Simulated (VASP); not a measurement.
Crystal: Bi.

```
CELL_PARAMETERS angstrom
3.55798 0.00000 0.00000
-1.77899 3.08130 0.00000
0.00000 0.00000 5.81019
ATOMIC_POSITIONS crystal
Bi 0.33333 0.66667 0.25000
Bi 0.66667 0.33333 0.75000
```

This isn't the form of Bi at room conditions, which is rhombohedral.

```yaml
Program: VASP 6.6.1
Task: relaxation of cell and atoms
Functional: BLYP
Potentials_or_basis: VASP PAW PBE potentials, release 64 (Bi_d)
Cutoff: 600 eV
k_mesh: 10 × 10 × 6
Occupations: fermi-dirac, width 0.1 eV
Spin: no spin polarisation
```

At the start: pressure 3.8 GPa; volume 31.85 Å³/atom.

**Question.** Where does the relaxation end?

**Answer.** Over 9 steps the energy falls by 28.3 meV/atom and the volume is 34.34 Å³/atom (+7.8 %); space group P6_3/mmc (No. 194, to 0.1 Å) before and after.

Step by step:
```tsv
step	energy change (eV)	largest force (eV/Å)	pressure (GPa)	volume (Å³)
1	0.0000	0.0000	3.79	63.70
2	-0.0470	0.0000	-1.25	70.89
3	-0.0555	0.0000	0.00	68.70
4	-0.0555	0.0000	-0.08	68.80
5	-0.0561	0.0000	-0.07	68.81
6	-0.0565	0.0000	-0.05	68.81
7	-0.0565	0.0000	-0.05	68.81
8	-0.0565	0.0000	-0.05	68.81
9	-0.0565	0.0000	0.03	68.69
```

Final structure:
```
CELL_PARAMETERS angstrom
3.62878 0.00000 0.00000
-1.81439 3.14262 0.00000
0.00000 0.00000 6.02323
ATOMIC_POSITIONS crystal
Bi 0.33333 0.66667 0.25000
Bi 0.66667 0.33333 0.75000
```

Caveat: the PAW data sets were made with another functional, which shifts forces and pressure a little.

The BLYP cell relaxation behind this (2 atoms in its input) took 3.5 min of wall time on one MPI rank of Intel Xeon 6975P-C (Granite Rapids). Command: `mpirun -np 1 vasp_std > vasp.out`. The host was shared, so the time is rough.
